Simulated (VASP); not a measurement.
Set up this calculation in VASP 6.6.1, as the native input.

```yaml
Task: relaxation of the atoms
Functional: PBE
Potentials_or_basis: VASP PAW PBE potentials, release 64 (Si, O)
Cutoff: 640 eV
k_mesh: 2 × 2 × 2
Occupations: gaussian, width 0.02 eV
Spin: no spin polarisation
Dipole_correction: no
Second_try: timeout
Further_INCAR_settings: ALGO = Normal; EDIFF = 1e-07; IBRION = 2; EDIFFG = -0.02; NSW = 80
```

The structure of Si16O (a cell with a defect) lies in POSCAR:

```
Si16O
1.0
    0.0000000000      5.4700937548     -5.4700937548
    5.4700937548      5.4700937548      0.0000000000
    5.4700937548      0.0000000000     -5.4700937548
Si O
16 1
Direct
    0.1250000000      0.1250000000      0.1250000000
    0.1250000000      0.6250000000      0.1250000000
    0.6250000000      0.1250000000      0.1250000000
    0.6250000000      0.6250000000      0.1250000000
    0.1250000000      0.1250000000      0.6250000000
    0.1250000000      0.6250000000      0.6250000000
    0.6250000000      0.1250000000      0.6250000000
    0.6250000000      0.6250000000      0.6250000000
    0.2500000000      0.7500000000      0.2500000000
    0.2500000000      0.2500000000      0.2500000000
    0.7500000000      0.7500000000      0.2500000000
    0.7500000000      0.2500000000      0.2500000000
    0.2500000000      0.7500000000      0.7500000000
    0.2500000000      0.2500000000      0.7500000000
    0.7500000000      0.7500000000      0.7500000000
    0.7500000000      0.2500000000      0.7500000000
   -0.0160091094      0.0091947857      0.0155291153
```

This cell differs from its parent crystal: with an interstitial atom.

One way to write it, as run:

INCAR

```
SYSTEM = Si16O
  ALGO = Normal
  EDIFF = 1E-7
  EDIFFG = -0.02
  ENCUT = 640
  GGA = PE
  GGA_COMPAT = .FALSE.
  IBRION = 2
  ISIF = 2
  ISMEAR = 0
  KPAR = 2
  LASPH = .TRUE.
  LCHARG = .FALSE.
  LREAL = .FALSE.
  LWAVE = .FALSE.
  NELM = 120
  NELMIN = 4
  NSW = 80
  PREC = Accurate
  SIGMA = 0.02
```

KPOINTS

```
k-points
0
G
  2 2 2
  0 0 0
```

Potentials or basis: VASP PAW PBE potentials, release 64 (Si, O).

The run is started by

```sh
$ cat potpaw_PBE.64/Si/POTCAR potpaw_PBE.64/O/POTCAR > POTCAR
$ mpirun -np 8 vasp_std > vasp.out
```

It gave:

```
Energy gained by relaxing    : 205.6 meV/atom
Ionic steps                  : 77
Pressure after relaxing      : 2.4 GPa
Largest force after relaxing : 0.017 eV/Å
Band gap on the k mesh       : 0.51 eV
```

Caveat: the k points lie up to 0.50 Å⁻¹ apart; the cell differs from its parent crystal (with an interstitial atom).

Run time: 32 min on 8 MPI ranks on Intel(R) Xeon(R) Platinum 8375C CPU @ 2.90GHz (Ice Lake), with other jobs on the host, peak memory 0.3 GiB a rank.
